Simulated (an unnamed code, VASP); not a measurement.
## GdO in VASP and in the unnamed code

Contents of INCAR:

```
ALGO     = Normal         # electronic algorithm
EDIFF    = 1E-7           # SCF threshold, eV
ENCUT    = 520            # plane-wave cutoff, eV
GGA      = PE             # functional
ISIF     = 2              # what is computed and relaxed
ISMEAR   = -1             # smearing method
ISPIN    = 2              # spin polarisation
LASPH    = True           # aspherical terms in the spheres
LCHARG   = True           # write CHGCAR
LELF     = True           # ELF
LMAXMIX  = 6              # l up to which the mixer works
LORBIT   = 11             # projections on sites
LREAL    = False          # projectors in reciprocal space
LVHAR    = True         
LWAVE    = False          # write WAVECAR
MAGMOM   = 9.1 0          # initial moments
NBANDS   = 23             # bands
NELM     = 150            # most SCF steps
PREC     = Accurate       # precision mode
SIGMA    = 0.1            # smearing width, eV
```

Contents of KPOINTS:

```
k-points
0
Gamma
  6 6 6
```

The input POSCAR:

```
GdO
1.0
    0.0000000000      2.7044925208      2.7044925208
    2.7044925208      0.0000000000      2.7044925208
    2.7044925208      2.7044925208      0.0000000000
Gd O
1 1
Direct
    0.9827100000      0.0027500000      0.0057700000
    0.2134500000      0.2530300000      0.2548900000
```

Input for the unnamed code:

```yaml
crystal:
  lattice:
    - [0.0, 2.704492520764143, 2.704492520764143]
    - [2.704492520764143, 0.0, 2.704492520764143]
    - [2.704492520764143, 2.704492520764143, 0.0]
  atoms:
    - { symbol: Gd, position: [0.98271, 0.00275, 0.00577], spin: 9.1 }
    - { symbol: O, position: [0.21345, 0.25303, 0.25489] }
basis:
  ecutwfc: 540.0
  xc_grid: 2
kpoints:
  mp_grid:
    grid: [6, 6, 6]
hamiltonian:
  xc: pbe
magnetization:
  spin_polarized: true
scf:
  convergence:
    dr2_threshold: 1.0e-09
  occupations:
    method: fermi_dirac
output:
  forces: true
  stress: true
```

Alike in both runs: task single point; functional PBE; k mesh 6 × 6 × 6; collinear spin.

```csv
,VASP,unnamed code
version,VASP 6.6.1,unnamed code
potentials or method,"VASP PAW PBE potentials, release 64 (Gd, O), cutoff 520 eV","plane waves, PAW"
occupations,"fermi-dirac, width 0.1 eV",fermi-dirac
valence electrons in the cell,24,24
```

```csv
,VASP,unnamed code,unnamed code less VASP
pressure (GPa),-0.6,-0.7,-0.07
"traceless stress, the component that is largest in VASP (GPa)",0.54,0.50,-0.042
rms of the force components (eV/Å),0.095,0.092,-0.0039
net moment per atom (μB),3.76,3.75,-0.012
size of the moment on the site where the two differ most (μB),6.84,6.77,-0.072
```

Site moments also hang on the region over which each program counts them. Atom by atom the forces differ by 0.004 eV/Å (rms over components). The unnamed code's warnings: given moment on shells, stress scf threshold loose.

Neither program's run includes spin-orbit coupling.
